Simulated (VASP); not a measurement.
Input of a VASP 6.6.1 run:

File INCAR:

```
  PREC = Accurate
  ENCUT = 600
  EDIFF = 1E-8
  ISMEAR = 0
  SIGMA = 0.01
  LREAL = F
  LASPH = T
  NELM = 120
  ALGO = Normal
  ISIF = 2
  LWAVE = F
  LCHARG = T
  GGA = PE
  IBRION = 8
  NSW = 1
  GGA_COMPAT = F
```

File KPOINTS:

```
regular mesh
0
Gamma
  5 5 3
```

File POSCAR:

```
Mg3Sb2
1.0
    4.5512473956      0.0000000000      0.0000000000
   -2.2756236978      3.9414958633      0.0000000000
    0.0000000000      0.0000000000      7.1953810854
Mg Sb
3 2
Direct
    0.3333333333      0.6666666667      0.6300000000
    0.6666666667      0.3333333333      0.3700000000
    0.0000000000      0.0000000000      0.0000000000
    0.3333333333      0.6666666667      0.2350000000
    0.6666666667      0.3333333333      0.7650000000
```

Potentials or basis: VASP PAW PBE potentials, release 64 (Mg, Sb).

Run with:

```sh
$ cat potpaw_PBE.64/Mg/POTCAR potpaw_PBE.64/Sb/POTCAR > POTCAR
$ mpirun -np 1 vasp_std > vasp.out
```

Estimate the highest phonon frequency at Γ.

262 cm⁻¹.

Phonon frequencies in cm⁻¹ (negative: imaginary):
| q point | frequencies |
| --- | --- |
| (0.000, 0.000, 0.000) | 0 0 0 71 71 113 113 119 151 232 232 240 252 252 262 |

Caveat: the cell stands under pressure or tension, which shifts response properties.

Cost: the PBE phonon run behind this took 16 min on one MPI rank of Intel Xeon 8259CL. The host was shared with other jobs.
